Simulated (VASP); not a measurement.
# Mn2FeSe3 (P-3m1) in VASP: further runs

The runs below take Mn2FeSe3 through single point, with PBE.

Program: VASP 6.6.1. These are calculated values, not measurements. Logs are shortened: lines on timing, memory, paths and dates and some standing lists are left out, and cuts for length are marked.

**1. The cell of the first run**

Symmetry: P-3m1, No. 164, trigonal system. The conventional cell has a = 3.526 Å, b = 3.526 Å, c = 8.565 Å, α = 90.00°, β = 90.00°, γ = 120.00°. Within 3.3 Å of Se (site symmetry -3m) lie 6 Mn at 2.49 Å. Se (site symmetry 3m) has 3 Fe at 2.46 Å and 3 Mn at 2.52 Å within 3.2 Å. Fe (site symmetry -3m) has 6 Se at 2.46 Å within 3.2 Å. Within 3.3 Å of Mn (site symmetry 3m) lie 6 Se at 2.49 to 2.52 Å.

**2. Single point, PBE**

INCAR

```
SYSTEM = Mn2FeSe3
PREC = Accurate ; ENCUT = 520
EDIFF = 1E-6 ; ISMEAR = -1
SIGMA = 0.05 ; LREAL = .False.
LASPH = .True. ; NELM = 100
ALGO = Normal ; ISIF = 2
LWAVE = .False. ; LCHARG = .False.
GGA = PE ; NBANDS = 35
```

KPOINTS

```
Automatic mesh
0
Gamma
  9 9 3
  0 0 0
```

POSCAR

```
Mn2FeSe3
1.0
    3.5257490756      0.0000000000      0.0000000000
   -1.7628745378      3.0533882668      0.0000000000
    0.0000000000      0.0000000000      8.5645230000
Se Fe Mn
3 1 2
Direct
    0.0000000000      0.0000000000      0.5000000000
    0.6666666667      0.3333333333      0.8394020000
    0.3333333333      0.6666666667      0.1605980000
    0.0000000000      0.0000000000      0.0000000000
    0.6666666667      0.3333333333      0.3332160000
    0.3333333333      0.6666666667      0.6667840000
```

Potentials or basis: VASP PAW PBE potentials, release 64 (Se, Fe, Mn_pv).

The run is started by

```console
$ cat potpaw_PBE.64/Se/POTCAR potpaw_PBE.64/Fe/POTCAR potpaw_PBE.64/Mn_pv/POTCAR > POTCAR
$ mpirun -np 1 vasp_std > vasp.out
```

OUTCAR:

```text
SYSTEM = Mn2FeSe3
   PREC = Accurate
   ENCUT = 520
   EDIFF = 1E-6
   ISMEAR = -1
   LREAL = .False.
   LASPH = .True.
   NELM = 100
   ISIF = 2
   GGA = PE

 ion  position               nearest neighbor table
   1  0.000  0.000  0.500-   5 2.49   6 2.49   6 2.49   5 2.49   5 2.49   6 2.49
   2  0.667  0.333  0.839-   4 2.46   4 2.46   4 2.46   6 2.52   6 2.52   6 2.52
   3  0.333  0.667  0.161-   4 2.46   4 2.46   4 2.46   5 2.52   5 2.52   5 2.52
   4  0.000  0.000  0.000-   2 2.46   3 2.46   3 2.46   2 2.46   2 2.46   3 2.46
   5  0.667  0.333  0.333-   1 2.49   1 2.49   1 2.49   3 2.52   3 2.52   3 2.52
   6  0.333  0.667  0.667-   1 2.49   1 2.49   1 2.49   2 2.52   2 2.52   2 2.52

  LATTYP: Found a hexagonal cell.
 ALAT       =     3.5257490756
 C/A-ratio  =     2.4291357145

  Lattice vectors:

 A1 = (   3.5257490756,   0.0000000000,   0.0000000000)
 A2 = (  -1.7628745378,   3.0533882668,   0.0000000000)
 A3 = (   0.0000000000,   0.0000000000,   8.5645230000)

Analysis of symmetry for initial positions (statically):
=====================================================================
 Subroutine PRICEL returns:
 Original cell was already a primitive cell.

 Routine SETGRP: Setting up the symmetry group for a
 hexagonal supercell.

 Subroutine GETGRP returns: Found 12 space group operations
 (whereof 12 operations were pure point group operations)
 out of a pool of 24 trial point group operations.

The static configuration has the point symmetry D_3d.

Analysis of symmetry for dynamics (positions and initial velocities):
=====================================================================
 Subroutine PRICEL returns:
 Original cell was already a primitive cell.

 Routine SETGRP: Setting up the symmetry group for a
 hexagonal supercell.

 Subroutine GETGRP returns: Found 12 space group operations
 (whereof 12 operations were pure point group operations)
 out of a pool of 24 trial point group operations.

The dynamic configuration has the point symmetry D_3d.

 Subroutine INISYM returns: Found 12 space group operations
 (whereof 12 operations are pure point group operations),
 and found     1 'primitive' translations

----------------------------------------------------------------------------------------

                                     Primitive cell

  volume of cell :      92.2012

  direct lattice vectors                    reciprocal lattice vectors
     3.525749076  0.000000000  0.000000000     0.283627671  0.163752512  0.000000000
    -1.762874538  3.053388267  0.000000000     0.000000000  0.327505025  0.000000000
     0.000000000  0.000000000  8.564523000     0.000000000  0.000000000  0.116760735

  length of vectors
     3.525749076  3.525749076  8.564523000     0.327505025  0.327505025  0.116760735

  position of ions in fractional coordinates (direct lattice)
     0.000000000  0.000000000  0.500000000
     0.666666667  0.333333333  0.839402000
     0.333333333  0.666666667  0.160598000
     0.000000000  0.000000000  0.000000000
     0.666666667  0.333333333  0.333216000
     0.333333333  0.666666667  0.666784000

  ion indices of the primitive-cell ions
   primitive index   ion index
                 1           1
                 2           2
                 3           3
                 4           4
                 5           5
                 6           6

----------------------------------------------------------------------------------------

 KPOINTS: Automatic mesh

Automatic generation of k-mesh.
 Grid dimensions read from file:
 generate k-points for:    9    9    3

 Generating k-lattice:

  Cartesian coordinates                     Fractional coordinates (reciprocal lattice)
     0.031514186  0.018194724  0.000000000     0.111111111  0.000000000  0.000000000
     0.000000000  0.036389447  0.000000000     0.000000000  0.111111111  0.000000000
     0.000000000  0.000000000  0.038920245     0.000000000  0.000000000  0.333333333

  Length of vectors
     0.036389447  0.036389447  0.038920245

  Shift w.r.t. Gamma in fractional coordinates (k-lattice)
     0.000000000  0.000000000  0.000000000

 Subroutine IBZKPT returns following result:
 ===========================================

 Found     31 irreducible k-points:

 Following reciprocal coordinates:
            Coordinates               Weight
  0.000000  0.000000  0.000000      1.000000
  0.111111 -0.000000  0.000000      6.000000
  0.222222 -0.000000  0.000000      6.000000
  0.333333  0.000000  0.000000      6.000000
  0.444444 -0.000000  0.000000      6.000000
  0.111111  0.111111  0.000000      6.000000
[... 16 lines left out ...]
  0.222222  0.111111  0.333333     12.000000
 -0.111111  0.333333  0.333333     12.000000
 [... further k-points ...]
   k-points           NKPTS =     31   k-points in BZ     NKDIM =     31   number of bands    NBANDS=     35
   number of dos      NEDOS =    301   number of ions     NIONS =      6
   total plane-waves  NPLWV =  50176
   dimension x,y,z NGX =    28 NGY =   28 NGZ =   64
   dimension x,y,z NGXF=    56 NGYF=   56 NGZF=  128
   ions per type =               3   1   2
   NGX,Y,Z   is equivalent  to a cutoff of  13.20, 13.20, 12.42 a.u.
   NGXF,Y,Z  is equivalent  to a cutoff of  26.41, 26.41, 24.85 a.u.
 SYSTEM =  Mn2FeSe3
   PREC   = accura    normal or accurate (medium, high low for compatibility)
   ISTART =      0    job   : 0-new  1-cont  2-samecut
   ICHARG =      2    charge: 1-file 2-atom 10-const
   ISPIN  =      1    spin polarized calculation?
   LNONCOLLINEAR =      F non collinear calculations
   LSORBIT =      F    spin-orbit coupling
   LASPH  =      T    aspherical Exc in radial PAW
   ENCUT  =  520.0 eV  38.22 Ry    6.18 a.u.   6.56  6.56 15.92*2*pi/ulx,y,z
   NELM   =    100;   NELMIN=  2; NELMDL= -5     # of ELM steps
   EDIFF  = 0.1E-05   stopping-criterion for ELM
   LREAL  =      F    real-space projection
   EDIFFG = 0.1E-04   stopping-criterion for IOM
   NSW    =      0    number of steps for IOM
   IBRION =     -1    ionic relax: 0-MD 1-quasi-New 2-CG
   NFREE  =      0    steps in history (QN), initial steepest desc. (CG)
   ISIF   =      2    stress and relaxation
   ISYM   =      2    0-nonsym 1-usesym 2-fastsym
   POTIM  = 0.5000    time-step for ionic-motion
   TEBEG  =    0.0;   TEEND  =   0.0 temperature during run
   PSTRESS=    0.0 pullay stress
   NELECT =      52.0000    total number of electrons
   NUPDOWN=      -1.0000    fix difference up-down
   EMIN   =  10.00;   EMAX   =-10.00  energy-range for DOS
   EFERMI =   0.00;   METHOD = LEGACY
   ISMEAR =    -1;   SIGMA  =   0.05  broadening in eV -4-tet -1-fermi 0-gaus
   EFERMI_NEDOS =   21; number of points for ismear=-14 and -15
   IALGO  =     38    algorithm
   IMIX   =      4    mixing-type and parameters
     AMIX     =   0.40;   BMIX     =  1.00
     AMIX_MAG =   1.60;   BMIX_MAG =  1.00
  volume/ion in A,a.u.               =      15.37       103.70
  Fermi-wavevector in a.u.,A,eV,Ry     =   1.352582  2.556010 24.891576  1.829479
  Thomas-Fermi vector in A             =   2.479909
   LORBIT       =      0    0 simple, 1 ext, 2 COOP (PROOUT), +10 PAW based schemes
   GGA     = PE    functional components
   LHFCALC =     F    Hartree Fock is set to
   AEXX    =    0.0000 exact exchange contribution
   IVDW    =     0    specifies the selected vdW correction
   LEPSILON=     F    determine dielectric tensor
   LRPA    =     F    only Hartree local field effects (RPA)
 non-spin polarized calculation
  energy-cutoff  :      520.00
  volume of cell :       92.20
 maximum number of plane-waves:      2539
 NGX is ok and might be reduce to    28

 number of electron      51.9999993 magnetization

 Free energy of the ion-electron system (eV)
  ---------------------------------------------------
  ext. energy  EPLUGINS =         0.00000000
  ---------------------------------------------------
  free energy    TOTEN  =       -34.37544258 eV

  energy without entropy =      -34.20479915  energy(sigma->0) =      -34.29012087

 E-fermi :   7.5099     XC(G=0): -11.7063

 val. band max:        7.4997094366   @ k =   0.3333   0.2222   0.0000
 cond. band min:       7.5111682909   @ k =   0.3333   0.3333   0.3333
 fundamental gap:      0.0114588544
 Fermi energy:         7.5099363058

 k-point     1 :       0.0000    0.0000    0.0000
  band No.  band energies     occupation
      1     -40.2336      2.00000
      2     -40.2309      2.00000
      3     -40.2309      2.00000
      4     -40.2298      2.00000
      5     -40.2298      2.00000
      6     -40.2228      2.00000
[... 27 lines left out ...]
     34      11.7450      0.00000
     35      12.0366      0.00000

 k-point     2 :       0.1111   -0.0000    0.0000
  band No.  band energies     occupation
      1     -40.2336      2.00000
      2     -40.2328      2.00000
      3     -40.2315      2.00000
      4     -40.2310      2.00000
      5     -40.2301      2.00000
      6     -40.2227      2.00000
[... 27 lines left out ...]
     34      12.5576      0.00000
     35      12.6274      0.00000

 k-point     3 :       0.2222   -0.0000    0.0000
  band No.  band energies     occupation
      1     -40.2378      2.00000
      2     -40.2364      2.00000
      3     -40.2330      2.00000
      4     -40.2309      2.00000
      5     -40.2308      2.00000
      6     -40.2226      2.00000
[... 27 lines left out ...]
     34      12.1794      0.00000
     35      12.8494      0.00000
[... 723 lines left out ...]
 k-point    23 :       0.2222    0.1111    0.3333
  band No.  band energies     occupation
      1     -40.2406      2.00000
      2     -40.2395      2.00000
      3     -40.2342      2.00000
      4     -40.2323      2.00000
      5     -40.2295      2.00000
      6     -40.2226      2.00000
[... 27 lines left out ...]
     34      12.1615      0.00000
     35      13.2761      0.00000

 k-point    24 :      -0.1111    0.3333    0.3333
  band No.  band energies     occupation
      1     -40.2406      2.00000
      2     -40.2395      2.00000
      3     -40.2342      2.00000
      4     -40.2323      2.00000
      5     -40.2295      2.00000
      6     -40.2226      2.00000
[... 27 lines left out ...]
     34      12.7274      0.00000
     35      13.6035      0.00000

 [... further k-points ...]

------------------------ aborting loop because EDIFF is reached ----------------------------------------

  FORCE on cell =-STRESS in cart. coord.  units (eV):
  Direction    XX          YY          ZZ          XY          YZ          ZX
  --------------------------------------------------------------------------------------
  -------------------------------------------------------------------------------------
  Total       -0.8879854     -0.8879854     -0.6049880      0.0000000      0.0000000      0.0000000
  in kB      -15.4304921    -15.4304921    -10.5128563      0.0000000      0.0000000      0.0000000
  external PRESSURE =     -13.7912802 kB  Pullay stress =       0.0000000 kB

 VOLUME and BASIS-vectors are now :
 -----------------------------------------------------------------------------
  energy-cutoff  :      520.00
  volume of cell :       92.20
      direct lattice vectors                 reciprocal lattice vectors
     3.525749076  0.000000000  0.000000000     0.283627671  0.163752512  0.000000000
    -1.762874538  3.053388267  0.000000000     0.000000000  0.327505025  0.000000000
     0.000000000  0.000000000  8.564523000     0.000000000  0.000000000  0.116760735

 POSITION                                       TOTAL-FORCE (eV/Angst)
 -----------------------------------------------------------------------------------
      0.00000      0.00000      4.28226        -0.000000      0.000000      0.000000
      1.76287      1.01780      7.18908        -0.000000      0.000000      0.021163
     -0.00000      2.03559      1.37545        -0.000000     -0.000000     -0.021163
      0.00000      0.00000      0.00000        -0.000000      0.000000      0.000000
      1.76287      1.01780      2.85384        -0.000000     -0.000000      0.197626
     -0.00000      2.03559      5.71069         0.000000      0.000000     -0.197626
 -----------------------------------------------------------------------------------
    total drift:                               -0.000000      0.000000      0.000000

  FREE ENERGIE OF THE ION-ELECTRON SYSTEM (eV)
  ---------------------------------------------------
  free  energy   TOTEN  =       -34.3754425842 eV

  energy  without entropy=      -34.2047991511  energy(sigma->0) =      -34.29012087
```

Run time: 88 s. Hardware: 1 thread of AMD EPYC 9R14 (Zen 4), shared host; peak memory 0.24 GiB.

Results:

```yaml
Free_energy: -34.3754 eV
Pressure: -1.4 GPa
Largest_force: 0.198 eV/Å
Band_gap_on_the_k_mesh: zero (bands 26 and 27 overlap by 0.62 eV)
```

Forces on the atoms (eV/Å):
```
Se   0.000  0.000  0.000
Se   0.000  0.000  0.021
Se   0.000  0.000 -0.021
Fe   0.000  0.000  0.000
Mn   0.000  0.000  0.198
Mn   0.000  0.000 -0.198
```

Stress tensor (GPa, compression positive):
```
-1.54  0.00  0.00
 0.00 -1.54  0.00
 0.00  0.00 -1.05
```

Caveat: the run has no spin polarisation; semilocal functionals often make such compounds metallic where correlation or magnetic order opens a gap, which also shifts bond lengths. With open d or f shells a metallic result of PBE can be an artefact of self-interaction; +U or a hybrid may open a gap.

(Continued in part 2 of 2.)
